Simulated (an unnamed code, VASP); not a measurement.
One calculation of Zr2H3, two programs

File INCAR:

```
PREC = Accurate
ENCUT = 600
EDIFF = 1E-6
ISMEAR = 0
SIGMA = 0.1
LREAL = F
LASPH = T
NELM = 60
ALGO = Normal
ISIF = 3
LWAVE = F
LCHARG = F
GGA = PE
IBRION = 2
NSW = 90
EDIFFG = -0.04
```

The input KPOINTS:

```
regular mesh
0
Gamma
  6 6 6
```

POSCAR

```
Zr2H3
1.0
    1.4739448036      0.8509824291      6.8324818316
   -1.4739448036      0.8509824291      6.8324818316
    0.0000000000     -1.7019648583      6.8324818316
Zr H
2 3
Direct
    0.4000000000      0.4000000000      0.4000000000
    0.6000000000      0.6000000000      0.6000000000
    0.0000000000      0.0000000000      0.0000000000
    0.2095000000      0.2095000000      0.2095000000
    0.7905000000      0.7905000000      0.7905000000
```

Input for the unnamed code:

```yaml
crystal:
  lattice:
    - [1.4739448036, 0.8509824291, 6.8324818316]
    - [-1.4739448036, 0.8509824291, 6.8324818316]
    - [0.0, -1.7019648583, 6.8324818316]
  atoms:
    - { symbol: Zr, position: [0.4, 0.4, 0.4] }
    - { symbol: Zr, position: [0.6, 0.6, 0.6] }
    - { symbol: H, position: [0.0, 0.0, 0.0] }
    - { symbol: H, position: [0.2095, 0.2095, 0.2095] }
    - { symbol: H, position: [0.7905, 0.7905, 0.7905] }
basis:
  ecutwfc: 420
kpoints:
  mp_grid: { grid: [6, 6, 6] }
hamiltonian:
  xc: pbe
scf:
  occupations: { method: gaussian, width: 0.1 }
  lower_state_search: "off"
output:
  forces: true
  stress: true
  eigenvalues: true
relax:
  adjacent_minimum: "off"
  f_tol: 0.04
  max_steps: 70
  cell: { stress_tol: 0.4 }
```

Alike in both runs: task relaxation of cell and atoms; functional PBE; k mesh 6 × 6 × 6; occupations gaussian, width 0.1 eV; no spin polarisation.

|  | VASP | unnamed code |
| --- | --- | --- |
| version | VASP 6.6.1 | unnamed code |
| potentials or method | VASP PAW PBE potentials, release 64 (Zr_sv, H), cutoff 600 eV | scalar-relativistic, plane waves, PAW |
| valence electrons in the cell | 27 | 27 |

|  | VASP | unnamed code | unnamed code less VASP |
| --- | --- | --- | --- |
| gap on the k mesh at the Fermi level, each at its own relaxed structure (eV) | none | none | - |
| relaxed volume (Å³/atom) | 12.67 | 12.47 | -0.193 |
| relaxed cell length with the largest relative difference (Å) | 7.632 | 7.504 | -0.1282 |

A gap of «none» marks a metal or a gap that the smearing closes.

The k mesh is coarse, so the values compare programs but aren't converged. Noted on VASP's run: the volume moved by over 15 %.

Cost of the runs:

|  | unnamed code | VASP |
| --- | --- | --- |
| wall time | 19 s | not given |
| run on | 1 thread | 1 core |
| processor | Intel Xeon Platinum 8259CL (Skylake/Cascade Lake) | Intel Xeon Platinum 8375C (Ice Lake) |
| launch command | `dft run input.yaml --threads 1 --pin off --max-ram 2560MiB --backend cpu --events-out ev --progress --plain --runs-dir out` | `mpirun -np 1 vasp_std > vasp.out` |

Each time is that of a single run on a shared host, so it is rough. The unnamed code's time covers its whole relaxation, of 7 steps. The unnamed code was a development build. These times show the scale of the cost.
